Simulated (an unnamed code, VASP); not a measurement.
P: VASP beside the unnamed code

The input INCAR:

```
ALGO = Normal
EDIFF = 1E-6
ENCUT = 520
GGA = CA
ISIF = 2
ISMEAR = -1
LASPH = T
LCHARG = F
LREAL = F
LWAVE = F
NBANDS = 14
NELM = 60
PREC = Accurate
SIGMA = 0.1
```

Contents of KPOINTS:

```
k-points
0
Gamma
  9 9 14
```

The input POSCAR:

```
P
1.0
    4.2587005441      0.0000000000      0.0000000000
   -2.1293502721      3.6881428583      0.0000000000
    0.0000000000      0.0000000000      2.4091122412
P
3
Direct
    0.0000000000      0.0000000000      0.0000000000
    0.3333333333      0.6666666667      0.5000000000
    0.6666666667      0.3333333333      0.5000000000
```

Input for the unnamed code:

```yaml
crystal:
  lattice:
    - [4.2587005441, 0.0, 0.0]
    - [-2.1293502721, 3.6881428583, 0.0]
    - [0.0, 0.0, 2.4091122412]
  atoms:
    - { symbol: P, position: [0.0, 0.0, 0.0] }
    - { symbol: P, position: [0.3333333333, 0.6666666667, 0.5] }
    - { symbol: P, position: [0.6666666667, 0.3333333333, 0.5] }
hamiltonian:
  xc: lda
  pseudopotentials:
    kind: paw
    paw:
      P: "pseudopotentials/P.paw"
basis:
  ecutwfc: 420
  fft_grid_basis: typed
kpoints:
  mp_grid: { grid: [9, 9, 14], shift: [0, 0, 0] }
magnetization:
  spin_polarized: false
scf:
  occupations: { method: fermi_dirac, width: 0.1 }
  lower_state_search: "off"
output:
  stress: true
```

Alike in both runs: task single point; functional LDA; k mesh 9 × 9 × 14; occupations fermi-dirac, width 0.1 eV; no spin polarisation.

```csv
,VASP,unnamed code
version,VASP 6.6.1,unnamed code
potentials or method,"VASP PAW LDA potentials, release 64 (P), cutoff 520 eV","plane waves (420 eV) with PAW, scalar-relativistic"
valence electrons in the cell,15,15
```

```tsv
	VASP	unnamed code	unnamed code less VASP
pressure (GPa)	10.5	10.7	+0.20
traceless stress, the component that is largest in VASP (GPa)	1.89	1.93	+0.045
```

LDA's correlation is that of Perdew and Zunger in VASP and of Perdew and Wang (1992) in the unnamed code.

Run times:

- unnamed code: 0.89 s of wall time on 2 threads of an Intel Xeon 6975P-C (Granite Rapids).

Each run was timed once on a host shared with other jobs, which can slow it. A run may also have computed things that aren't shown. The unnamed code was a development build.
